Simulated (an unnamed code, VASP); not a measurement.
# SiSe3: VASP beside the unnamed code

```
Si Se
1.0
    -3.67046    3.95520    3.36221
     3.67046   -3.95520    3.36221
     3.67046    3.95520   -3.36221
Si Se
2 6
Direct
  0.00000 0.00000 0.00000
  0.50000 0.00000 0.50000
  0.05345 0.80345 0.25000
  0.65096 0.50000 0.65096
  0.34904 0.00000 0.84904
  0.94655 0.19655 0.75000
  0.34904 0.50000 0.34904
  0.65096 0.00000 0.15096
```

Alike in both runs: functional PBE; k mesh 8 × 8 × 8; occupations gaussian, width 0.1 eV; no spin polarisation.

The unnamed code relaxed the structure, and its values are those at the end. VASP's run is a single point on that final structure, the one shown.

|  | VASP | unnamed code |
| --- | --- | --- |
| version | VASP 6.6.1 | unnamed code |
| potentials or method | VASP PAW PBE potentials, release 64 (Si, Se) | scalar-relativistic, plane waves, PAW |
| plane-wave cutoff (eV) | 520 | 420 |
| valence electrons in the cell | 44 | 104 |

|  | VASP | unnamed code | unnamed code less VASP |
| --- | --- | --- | --- |
| gap on the k mesh at the Fermi level (eV) | none | none | - |
| pressure (GPa) | 0.1 | 0.0 | -0.08 |
| rms of the force components (eV/Å) | 0.009 | 0.001 | -0.0084 |

A gap of «none» marks a metal or a gap that the smearing closes. With one functional, cell and mesh, what is left measures potentials, basis and numerics. VASP's potentials hold 44 valence electrons a cell and the unnamed code's 104, so a difference there can come from the potentials and not from the codes.

Cost of the runs:

|  | VASP | unnamed code |
| --- | --- | --- |
| wall time | not given | 13 min |
| run on | 1 core | 1 thread |
| processor | Intel Xeon 6975P-C (Granite Rapids) | Intel Xeon at 2.5 GHz (Skylake/Cascade Lake) |
| launch command | `mpirun -np 1 vasp_std > vasp.out` | `dft run input.yaml --threads 1 --pin off --max-ram 2560MiB --backend cpu --events-out ev --progress --plain --runs-dir out` |

Each time is that of a single run on a host shared with other jobs, which can slow it. The unnamed code's time covers its whole relaxation, of 6 steps. The unnamed code was a development build.
